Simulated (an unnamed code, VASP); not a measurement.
# O in VASP and in the unnamed code

```xyz
2
Lattice="2.9073 -1.6950 0.0000 2.9073 1.6950 0.0000 -2.4415 0.0000 3.7186" Properties=species:S:1:pos:R:3 pbc="T T T"
O     3.6050    0.0000    3.1401
O    -0.2318    0.0000    0.5785
```

Change from the starting cell: volume scaled by 1.06.

Alike in both runs: task single point; functional PBEsol; k mesh 10 × 10 × 7; occupations fermi-dirac, width 0.05 eV; no spin polarisation.

|  | VASP | unnamed code |
| --- | --- | --- |
| version | VASP 6.6.1 | unnamed code |
| potentials or method | VASP PAW PBE potentials, release 64 (O), cutoff 520 eV | all-electron LAPW, scalar-relativistic |

VASP gave:

```
gap on the k mesh at the Fermi level (eV)                     : none
pressure (GPa)                                                : -4.5
traceless stress, the component that is largest in VASP (GPa) : -4.01
rms of the force components (eV/Å)                            : 0.740
```

Question: Estimate the unnamed code's values.

Answer: gap on the k mesh at the Fermi level (eV): none; pressure (GPa): -6.0; traceless stress, the component that is largest in VASP (GPa): -6.79; rms of the force components (eV/Å): 1.298.

VASP's potentials were made for PBE, not for PBEsol. Atom by atom the forces differ by 0.560 eV/Å (rms over components). A gap of «none» marks a metal or a gap that the smearing closes. The unnamed code ran all-electron here, and VASP with PAW potentials.

Noted on VASP's run: the standard files for N, O and F lose accuracy on very short bonds; spin is off for a triplet molecule. Noted on the unnamed code's run: spin is off for a triplet molecule.

How long it took:

- unnamed code: 32 s of wall time on 1 thread of an AMD EPYC 9R45 (Zen 5), started by `dft run input.yaml --threads 1 --pin off --max-ram 3072MiB --backend cpu --events-out ev --progress --plain --runs-dir out`.

Each run was timed once on a shared host, so it is rough. A time includes anything else that the run computed. The unnamed code was a development build. These times show the scale of the cost.
